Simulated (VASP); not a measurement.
# SiNi2 (Pnma) in VASP: notebook

The runs below take SiNi2 through single point, with BLYP, PBEsol, PBE.

Everything below comes from runs of VASP 6.6.1. Logs are shortened: lines on timing, memory, paths and dates and some standing lists are left out, and cuts for length are marked.

## 1. The cell of the first run

The structure is orthorhombic, space group Pnma (No. 62). The conventional cell has a = 4.990 Å, b = 3.720 Å, c = 7.030 Å, α = 90.00°, β = 90.00°, γ = 90.00°. Ni (site symmetry m) has 5 Si at 2.28 to 2.71 Å and 8 Ni at 2.53 to 2.71 Å within 3.0 Å. Ni (site symmetry m) has 5 Si at 2.34 to 2.57 Å and 8 Ni at 2.53 to 2.71 Å within 3.1 Å. Within 3.0 Å of Si (site symmetry m) lie 10 Ni at 2.28 to 2.71 Å.

## 2. Single point, BLYP, collinear spin, ferromagnetic start

Contents of INCAR:

```
SYSTEM = SiNi2
  PREC = Accurate
  ENCUT = 520
  EDIFF = 1E-7
  ISMEAR = -1
  SIGMA = 0.05
  LREAL = .FALSE.
  LASPH = .TRUE.
  NELM = 150
  ALGO = Normal
  ISIF = 2
  LWAVE = .FALSE.
  LCHARG = .TRUE.
  ISPIN = 2
  MAGMOM = 1 1 1 1 1 1 1 1 0 0 0 0
  LORBIT = 11
  LMAXMIX = 4
  GGA = B5
  ALDAX = 1.0
  AGGAX = 1.0
  AGGAC = 1.0
  ALDAC = 0.0
  LELF = .TRUE.
  LVHAR = .TRUE.
  NBANDS = 64
```

Contents of KPOINTS:

```
Automatic mesh
0
G
  5 5 3
  0 0 0
```

Contents of POSCAR:

```
SiNi2
1.0
    4.9900000000      0.0000000000      0.0000000000
    0.0000000000      3.7200000000      0.0000000000
    0.0000000000      0.0000000000      7.0300000000
Ni Si
8 4
Direct
    0.3250000000      0.7500000000      0.9370000000
    0.6750000000      0.2500000000      0.0630000000
    0.1750000000      0.2500000000      0.4370000000
    0.8250000000      0.7500000000      0.5630000000
    0.4580000000      0.7500000000      0.2970000000
    0.5420000000      0.2500000000      0.7030000000
    0.0420000000      0.2500000000      0.7970000000
    0.9580000000      0.7500000000      0.2030000000
    0.7860000000      0.7500000000      0.8860000000
    0.2140000000      0.2500000000      0.1140000000
    0.7140000000      0.2500000000      0.3860000000
    0.2860000000      0.7500000000      0.6140000000
```

Potentials or basis: VASP PAW PBE potentials, release 64 (Ni, Si).

Command:

```console
cat potpaw_PBE.64/Ni/POTCAR potpaw_PBE.64/Si/POTCAR > POTCAR
mpirun -np 1 vasp_std > vasp.out
```

OUTCAR:

```text
SYSTEM = SiNi2
   PREC = Accurate
   ENCUT = 520
   EDIFF = 1E-7
   ISMEAR = -1
   LREAL = .FALSE.
   LASPH = .TRUE.
   NELM = 150
   ISIF = 2
   ISPIN = 2
   LORBIT = 11
   GGA = B5

 ion  position               nearest neighbor table
   1  0.325  0.750  0.937-  12 2.28  10 2.31  10 2.31   9 2.33   7 2.53   7 2.53   5 2.62   8 2.62
                             2 2.70   2 2.70   6 2.71   6 2.71   9 2.71
   2  0.675  0.250  0.063-  11 2.28   9 2.31   9 2.31  10 2.33   8 2.53   8 2.53   6 2.62   7 2.62
                             1 2.70   1 2.70   5 2.71   5 2.71  10 2.71
   3  0.175  0.250  0.437-  10 2.28  12 2.31  12 2.31  11 2.33   5 2.53   5 2.53   7 2.62   6 2.62
                             4 2.70   4 2.70   8 2.71   8 2.71  11 2.71
   4  0.825  0.750  0.563-   9 2.28  11 2.31  11 2.31  12 2.33   6 2.53   6 2.53   8 2.62   5 2.62
                             3 2.70   3 2.70   7 2.71   7 2.71  12 2.71
   5  0.458  0.750  0.297-  11 2.34  11 2.34  12 2.39   3 2.53   3 2.53  10 2.57  10 2.57   8 2.58
                             8 2.58   1 2.62   4 2.62   2 2.71   2 2.71
   6  0.542  0.250  0.703-  12 2.34  12 2.34  11 2.39   4 2.53   4 2.53   9 2.57   9 2.57   7 2.58
                             7 2.58   2 2.62   3 2.62   1 2.71   1 2.71
   7  0.042  0.250  0.797-   9 2.34   9 2.34  10 2.39   1 2.53   1 2.53  12 2.57  12 2.57   6 2.58
                             6 2.58   3 2.62   2 2.62   4 2.71   4 2.71
   8  0.958  0.750  0.203-  10 2.34  10 2.34   9 2.39   2 2.53   2 2.53  11 2.57  11 2.57   5 2.58
                             5 2.58   4 2.62   1 2.62   3 2.71   3 2.71
   9  0.786  0.750  0.886-   4 2.28   2 2.31   2 2.31   1 2.33   7 2.34   7 2.34   8 2.39   6 2.57
                             6 2.57   1 2.71  12 3.14  12 3.14
  10  0.214  0.250  0.114-   3 2.28   1 2.31   1 2.31   2 2.33   8 2.34   8 2.34   7 2.39   5 2.57
                             5 2.57   2 2.71  11 3.14  11 3.14
  11  0.714  0.250  0.386-   2 2.28   4 2.31   4 2.31   3 2.33   5 2.34   5 2.34   6 2.39   8 2.57
                             8 2.57   3 2.71  10 3.14  10 3.14
  12  0.286  0.750  0.614-   1 2.28   3 2.31   3 2.31   4 2.33   6 2.34   6 2.34   5 2.39   7 2.57
                             7 2.57   4 2.71   9 3.14   9 3.14

  LATTYP: Found a simple orthorhombic cell.
 ALAT       =     3.7200000000
 B/A-ratio  =     1.3413978495
 C/A-ratio  =     1.8897849462

  Lattice vectors:

 A1 = (   0.0000000000,  -3.7200000000,   0.0000000000)
 A2 = (   4.9900000000,   0.0000000000,   0.0000000000)
 A3 = (   0.0000000000,   0.0000000000,   7.0300000000)

Analysis of symmetry for initial positions (statically):
=====================================================================
 Subroutine PRICEL returns:
 Original cell was already a primitive cell.

 Routine SETGRP: Setting up the symmetry group for a
 simple orthorhombic supercell.

 Subroutine GETGRP returns: Found  8 space group operations
 (whereof  2 operations were pure point group operations)
 out of a pool of  8 trial point group operations.

The static configuration has the point symmetry S_2 .
 The point group associated with its full space group is D_2h.

Analysis of symmetry for dynamics (positions and initial velocities):
=====================================================================
 Subroutine PRICEL returns:
 Original cell was already a primitive cell.

 Routine SETGRP: Setting up the symmetry group for a
 simple orthorhombic supercell.

 Subroutine GETGRP returns: Found  8 space group operations
 (whereof  2 operations were pure point group operations)
 out of a pool of  8 trial point group operations.

The dynamic configuration has the point symmetry S_2 .
 The point group associated with its full space group is D_2h.

Analysis of structural, dynamic, and magnetic symmetry:
=====================================================================
 Subroutine PRICEL returns:
 Original cell was already a primitive cell.

 Routine SETGRP: Setting up the symmetry group for a
 simple orthorhombic supercell.

 Subroutine GETGRP returns: Found  8 space group operations
 (whereof  2 operations were pure point group operations)
 out of a pool of  8 trial point group operations.

The overall configuration has the point symmetry S_2 .
 The point group associated with its full space group is D_2h.

 Subroutine INISYM returns: Found  8 space group operations
 (whereof  2 operations are pure point group operations),
 and found     1 'primitive' translations

----------------------------------------------------------------------------------------

                                     Primitive cell

  volume of cell :     130.4965

  direct lattice vectors                    reciprocal lattice vectors
[... 110 lines left out ...]
   PSTRESS=    0.0 pullay stress
   NELECT =      96.0000    total number of electrons
   NUPDOWN=      -1.0000    fix difference up-down
   EMIN   =  10.00;   EMAX   =-10.00  energy-range for DOS
   EFERMI =   0.00;   METHOD = LEGACY
   ISMEAR =    -1;   SIGMA  =   0.05  broadening in eV -4-tet -1-fermi 0-gaus
   EFERMI_NEDOS =   21; number of points for ismear=-14 and -15
   IALGO  =     38    algorithm
   IMIX   =      4    mixing-type and parameters
     AMIX     =   0.40;   BMIX     =  1.00
     AMIX_MAG =   1.60;   BMIX_MAG =  1.00
  volume/ion in A,a.u.               =      10.87        73.39
  Fermi-wavevector in a.u.,A,eV,Ry     =   1.477857  2.792744 29.715943  2.184060
  Thomas-Fermi vector in A             =   2.592209
   LORBIT       =     11    0 simple, 1 ext, 2 COOP (PROOUT), +10 PAW based schemes
   GGA     = B5    functional components
   LHFCALC =     F    Hartree Fock is set to
   AEXX    =    0.0000 exact exchange contribution
   IVDW    =     0    specifies the selected vdW correction
   LEPSILON=     F    determine dielectric tensor
   LRPA    =     F    only Hartree local field effects (RPA)
 spin polarized calculation
  energy-cutoff  :      520.00
  volume of cell :      130.50
 maximum number of plane-waves:      3527
 NGX is ok and might be reduce to    40

 number of electron      95.9999954 magnetization       0.0001213

 number of electron      95.9999954 magnetization      -0.0001294

 Free energy of the ion-electron system (eV)
  ---------------------------------------------------
  ext. energy  EPLUGINS =         0.00000000
  ---------------------------------------------------
  free energy    TOTEN  =       -59.63589579 eV

  energy without entropy =      -59.58149512  energy(sigma->0) =      -59.60869545

 E-fermi :  11.6876     XC(G=0): -12.3364

 val. band max:       11.6651887607   @ k =   0.2000   0.0000   0.3333
 cond. band min:      11.6906391771   @ k =   0.0000   0.2000   0.0000
 fundamental gap:      0.0254504165
 Fermi energy:        11.6876267301

 spin component 1

 k-point     1 :       0.0000    0.0000    0.0000
  band No.  band energies     occupation
      1      -0.9098      1.00000
      2       1.6581      1.00000
      3       1.7110      1.00000
      4       3.4501      1.00000
      5       5.1815      1.00000
      6       5.5525      1.00000
[... 1123 lines left out ...]
     59      17.1143      0.00000
     60      17.3914      0.00000
 Fermi energy:        11.6876267301

 spin component 2

 k-point     1 :       0.0000    0.0000    0.0000
  band No.  band energies     occupation
      1      -0.9098      1.00000
      2       1.6581      1.00000
      3       1.7110      1.00000
      4       3.4500      1.00000
      5       5.1815      1.00000
      6       5.5525      1.00000
[... 1123 lines left out ...]
     59      17.1143      0.00000
     60      17.3914      0.00000
 [bands above 60 left out]

------------------------ aborting loop because EDIFF is reached ----------------------------------------

  FORCE on cell =-STRESS in cart. coord.  units (eV):
  Direction    XX          YY          ZZ          XY          YZ          ZX
  --------------------------------------------------------------------------------------
  -------------------------------------------------------------------------------------
  Total       10.4993263     10.7728225     11.3321142      0.0000000      0.0000000      0.0000000
  in kB      128.9060211    132.2638857    139.1306182      0.0000000      0.0000000      0.0000000
  external PRESSURE =     133.4335083 kB  Pullay stress =       0.0000000 kB

 VOLUME and BASIS-vectors are now :
 -----------------------------------------------------------------------------
  energy-cutoff  :      520.00
  volume of cell :      130.50
      direct lattice vectors                 reciprocal lattice vectors
     4.990000000  0.000000000  0.000000000     0.200400802  0.000000000  0.000000000
     0.000000000  3.720000000  0.000000000     0.000000000  0.268817204  0.000000000
     0.000000000  0.000000000  7.030000000     0.000000000  0.000000000  0.142247511

 POSITION                                       TOTAL-FORCE (eV/Angst)
 -----------------------------------------------------------------------------------
      1.62175      2.79000      6.58711         0.284441     -0.000000      0.202907
      3.36825      0.93000      0.44289        -0.284441     -0.000000     -0.202907
      0.87325      0.93000      3.07211        -0.284441      0.000000      0.202907
      4.11675      2.79000      3.95789         0.284441     -0.000000     -0.202907
      2.28542      2.79000      2.08791         0.114479     -0.000000     -0.102550
      2.70458      0.93000      4.94209        -0.114479     -0.000000      0.102550
      0.20958      0.93000      5.60291        -0.114479      0.000000     -0.102550
      4.78042      2.79000      1.42709         0.114479     -0.000000      0.102550
      3.92214      2.79000      6.22858        -0.122381      0.000000      0.067397
      1.06786      0.93000      0.80142         0.122381     -0.000000     -0.067397
      3.56286      0.93000      2.71358         0.122381     -0.000000      0.067397
      1.42714      2.79000      4.31642        -0.122381      0.000000     -0.067397
 -----------------------------------------------------------------------------------
    total drift:                               -0.000000      0.000000      0.000000

  FREE ENERGIE OF THE ION-ELECTRON SYSTEM (eV)
  ---------------------------------------------------
  free  energy   TOTEN  =       -59.6358957868 eV

  energy  without entropy=      -59.5814951166  energy(sigma->0) =      -59.60869545

 total charge

# of ion       s       p       d       tot
------------------------------------------
    1        0.486   0.591   8.532   9.609
    2        0.486   0.591   8.532   9.609
    3        0.486   0.591   8.532   9.609
    4        0.486   0.591   8.532   9.609
    5        0.450   0.546   8.516   9.512
    6        0.450   0.546   8.516   9.512
    7        0.450   0.546   8.516   9.512
    8        0.450   0.546   8.516   9.512
    9        0.739   0.903   0.000   1.643
   10        0.739   0.903   0.000   1.643
   11        0.739   0.903   0.000   1.643
   12        0.739   0.903   0.000   1.643
--------------------------------------------------
tot          6.701   8.161  68.192  83.054

 magnetization (x)

# of ion       s       p       d       tot
------------------------------------------
    1       -0.000  -0.000  -0.000  -0.000
    2       -0.000  -0.000  -0.000  -0.000
    3       -0.000  -0.000  -0.000  -0.000
    4       -0.000  -0.000  -0.000  -0.000
    5       -0.000  -0.000  -0.000  -0.000
    6       -0.000  -0.000  -0.000  -0.000
    7       -0.000  -0.000  -0.000  -0.000
    8       -0.000  -0.000  -0.000  -0.000
    9        0.000  -0.000   0.000  -0.000
   10        0.000  -0.000   0.000  -0.000
   11        0.000  -0.000   0.000  -0.000
   12        0.000  -0.000   0.000  -0.000
--------------------------------------------------
tot         -0.000  -0.000  -0.000  -0.000
```

It took 13 min on 1 thread of Intel Xeon 8481C, shared host; peak memory 0.4 GiB.

Results:

- Free energy: -59.6359 eV
- Pressure: 13.3 GPa
- Largest force: 0.349 eV/Å
- Band gap on the k mesh: zero (filled and empty bands overlap)
- Net moment: 0.00 μB per cell
- Valence electrons inside the program's atomic spheres: Ni 9.61, 9.51 (each value once); Si 1.64

Forces on the atoms (eV/Å):
```
Ni   0.284  0.000  0.203
Ni  -0.284  0.000 -0.203
Ni  -0.284  0.000  0.203
Ni   0.284  0.000 -0.203
Ni   0.114  0.000 -0.103
Ni  -0.114  0.000  0.103
Ni  -0.114  0.000 -0.103
Ni   0.114  0.000  0.103
Si  -0.122  0.000  0.067
Si   0.122  0.000 -0.067
Si   0.122  0.000  0.067
Si  -0.122  0.000 -0.067
```

Caveat: the cell stands under pressure; the moments typed at the start vanished in this run; the PAW data sets were made with another functional, which shifts forces and pressure a little.

## 3. Single point, PBEsol, collinear spin, ferromagnetic start

Contents of INCAR:

```
SYSTEM = SiNi2
PREC     = Accurate       ! precision mode
ENCUT    = 520            ! plane-wave cutoff, eV
EDIFF    = 1E-6           ! SCF threshold, eV
ISMEAR   = -1             ! smearing method
SIGMA    = 0.05           ! smearing width, eV
LREAL    = .FALSE.        ! projectors in reciprocal space
LASPH    = .TRUE.         ! aspherical terms in the spheres
NELM     = 150            ! most SCF steps
ALGO     = Fast           ! electronic algorithm
ISIF     = 2              ! what is computed and relaxed
LWAVE    = .FALSE.        ! write WAVECAR
LCHARG   = .FALSE.        ! write CHGCAR
ISPIN    = 2              ! spin polarisation
MAGMOM   = 1 1 1 1 1 1 1 1 0 0 0 0 ! initial moments
LORBIT   = 11             ! projections on sites
LMAXMIX  = 4              ! l up to which the mixer works
GGA      = PS             ! functional
NBANDS   = 64             ! bands
```

Contents of KPOINTS:

```
regular mesh
0
G
  5 5 3
  0 0 0
```

POSCAR is that of step 2.

Potentials or basis: VASP PAW PBE potentials, release 64 (Ni, Si).

Command:

```console
cat potpaw_PBE.64/Ni/POTCAR potpaw_PBE.64/Si/POTCAR > POTCAR
mpirun -np 1 vasp_std > vasp.out
```

OUTCAR:

```text
SYSTEM = SiNi2
   PREC = Accurate
   ENCUT = 520
   EDIFF = 1E-6
   ISMEAR = -1
   LREAL = .FALSE.
   LASPH = .TRUE.
   NELM = 150
   ISIF = 2
   ISPIN = 2
   LORBIT = 11
   GGA = PS

 ion  position               nearest neighbor table
   1  0.325  0.750  0.937-  12 2.28  10 2.31  10 2.31   9 2.33   7 2.53   7 2.53   5 2.62   8 2.62
                             2 2.70   2 2.70   6 2.71   6 2.71   9 2.71
   2  0.675  0.250  0.063-  11 2.28   9 2.31   9 2.31  10 2.33   8 2.53   8 2.53   6 2.62   7 2.62
                             1 2.70   1 2.70   5 2.71   5 2.71  10 2.71
   3  0.175  0.250  0.437-  10 2.28  12 2.31  12 2.31  11 2.33   5 2.53   5 2.53   7 2.62   6 2.62
                             4 2.70   4 2.70   8 2.71   8 2.71  11 2.71
   4  0.825  0.750  0.563-   9 2.28  11 2.31  11 2.31  12 2.33   6 2.53   6 2.53   8 2.62   5 2.62
                             3 2.70   3 2.70   7 2.71   7 2.71  12 2.71
   5  0.458  0.750  0.297-  11 2.34  11 2.34  12 2.39   3 2.53   3 2.53  10 2.57  10 2.57   8 2.58
                             8 2.58   1 2.62   4 2.62   2 2.71   2 2.71
   6  0.542  0.250  0.703-  12 2.34  12 2.34  11 2.39   4 2.53   4 2.53   9 2.57   9 2.57   7 2.58
[... 2551 lines left out ...]
  free  energy   TOTEN  =       -79.5620502866 eV

  energy  without entropy=      -79.5064342962  energy(sigma->0) =      -79.53424229

 total charge

# of ion       s       p       d       tot
------------------------------------------
    1        0.487   0.605   8.487   9.579
    2        0.487   0.605   8.487   9.579
    3        0.487   0.605   8.487   9.579
    4        0.487   0.605   8.487   9.579
    5        0.451   0.561   8.466   9.478
    6        0.451   0.561   8.466   9.478
    7        0.451   0.561   8.466   9.478
    8        0.451   0.561   8.466   9.478
    9        0.729   0.891   0.000   1.620
   10        0.729   0.891   0.000   1.620
   11        0.729   0.891   0.000   1.620
   12        0.729   0.891   0.000   1.620
--------------------------------------------------
tot          6.667   8.229  67.811  82.706

 magnetization (x)

# of ion       s       p       d       tot
------------------------------------------
    1        0.000  -0.000  -0.000  -0.000
    2        0.000  -0.000  -0.000  -0.000
    3        0.000  -0.000  -0.000  -0.000
    4        0.000  -0.000  -0.000  -0.000
    5       -0.000  -0.000   0.000   0.000
    6       -0.000  -0.000   0.000   0.000
    7       -0.000  -0.000   0.000   0.000
    8       -0.000  -0.000   0.000   0.000
    9        0.000   0.000   0.000   0.000
   10        0.000   0.000   0.000   0.000
   11        0.000   0.000   0.000   0.000
   12        0.000   0.000   0.000   0.000
--------------------------------------------------
tot          0.000  -0.000   0.000   0.000
```

stdout:

```text
POSCAR found type information on POSCAR NiSi
 POSCAR found :  2 types and      12 ions
 scaLAPACK will be used
 -----------------------------------------------------------------------------
|                                                                             |
|                                                                             |
|     You enforced a specific xc type in the INCAR file but a different       |
|     I HOPE YOU KNOW WHAT YOU ARE DOING!                                     |
|                                                                             |
 -----------------------------------------------------------------------------

 LDA part: xc-table for (Slater+PW92), standard interpolation
 POSCAR, INCAR and KPOINTS ok, starting setup
 FFT: planning ... GRIDC
 FFT: planning ... GRID_SOFT
 FFT: planning ... GRID
 WAVECAR not read
 entering main loop
```

It took 11 min on 1 thread of Intel Xeon 8481C, shared host; peak memory 0.4 GiB.

What came out:

* Free energy: -79.5621 eV
* Pressure: -4.1 GPa
* Largest force: 0.342 eV/Å
* Band gap on the k mesh: zero (filled and empty bands overlap)
* Net moment: 0.00 μB per cell
* Valence electrons inside the program's atomic spheres: Ni 9.58, 9.48 (each value once); Si 1.62

Forces in eV/Å, atoms in the order of the input:
```
Ni   0.240  0.000  0.244
Ni  -0.240  0.000 -0.244
Ni  -0.240  0.000  0.244
Ni   0.240  0.000 -0.244
Ni   0.092  0.000 -0.248
Ni  -0.092  0.000  0.248
Ni  -0.092  0.000 -0.248
Ni   0.092  0.000  0.248
Si  -0.055  0.000  0.049
Si   0.055  0.000 -0.049
Si   0.055  0.000  0.049
Si  -0.055  0.000 -0.049
```

Stress tensor (GPa, compression positive):
```
-5.35  0.00  0.00
 0.00 -3.68  0.00
 0.00  0.00 -3.37
```

Caveat: the cell stands under tension; the moments typed at the start vanished in this run; the PAW data sets were made with another functional, which shifts forces and pressure a little.

[end of part 1 of 2]

The gap in the log of VASP goes by the Fermi energy; the results here count the filled bands.